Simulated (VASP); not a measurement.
Input of a VASP 6.6.1 run:

Contents of INCAR:

```
PREC = Accurate ; ENCUT = 520
EDIFF = 1E-6 ; ISMEAR = -1
SIGMA = 0.16 ; LREAL = Auto
LASPH = True ; NELM = 60
ALGO = Normal ; ISIF = 2
LWAVE = False ; LCHARG = False
GGA = PE ; IVDW = 12
NBANDS = 38
```

KPOINTS

```
regular mesh
0
Gamma
  2 2 2
```

File POSCAR:

```
Li
1.0
    7.0944470000      0.0000000000      0.0000000000
    0.0000000000      7.0944470000      0.0000000000
    0.0000000000      0.0000000000      7.0944470000
Li
16
Direct
   -0.0049052449     -0.2646576964     -0.1917697038
    0.3703459903     -0.0146170660      0.2220750962
    0.2876616035      0.3407876611     -0.3459889122
    0.0201848009     -0.0162944342      0.5469207114
    0.1336538281      0.1043915051     -0.0628237832
    0.3068456217      0.6207249134      0.0109381323
    0.8411931191      0.1134972183      0.2544243406
    0.6616442409      0.3735174849      0.0260203508
   -0.0736068646      0.7021688935      0.2402019495
    0.0770461743      0.3718542122      0.2485605996
    0.5394641753      0.1076757639      0.5830193671
    0.5126967613      0.4283913884      0.3043366171
    0.6800389093      0.9559025531     -0.1025731815
    0.7998509257      0.3417884438      0.6409660964
    0.2854204140      0.6923865948      0.4671259085
    0.6984617688      0.7243834509      0.5553639346
```

Potentials or basis: VASP PAW PBE potentials, release 64 (Li_sv).

Command:

```console
$ cat potpaw_PBE.64/Li_sv/POTCAR > POTCAR
$ mpirun -np 1 vasp_std > vasp.out
```

Task: What does it give for the band gap on the k mesh?

Result: Zero (bands 24 and 25 overlap by 0.82 eV).

Task: Predict the largest force.

Result: 0.940 eV/Å.

Task: Predict the dispersion energy per atom.

Result: -0.154 eV.

Forces in eV/Å, atoms in the order of the input:
```
Li   0.049 -0.483  0.222
Li   0.103  0.185  0.089
Li  -0.305  0.313  0.111
Li   0.219  0.349 -0.051
Li  -0.125  0.036 -0.037
Li   0.211  0.102 -0.179
Li  -0.486 -0.389  0.021
Li   0.330  0.029 -0.880
Li  -0.171  0.236 -0.206
Li   0.407  0.002  0.226
Li  -0.114 -0.505 -0.308
Li  -0.108 -0.109  0.671
Li  -0.081 -0.042  0.301
Li   0.535  0.236 -0.044
Li  -0.138  0.131  0.218
Li  -0.325 -0.092 -0.154
```

Caveat: the k points lie up to 0.44 Å⁻¹ apart, too coarse for converged energies and pressures of a metal; the atoms stand as in a frame of molecular dynamics.

Run time: the PBE+D3(BJ) single point behind this (16 atoms in its input) took 2.8 min (wall time) on one MPI rank of Intel Xeon Platinum 8488C (Sapphire Rapids). The host was shared, so the time is rough.
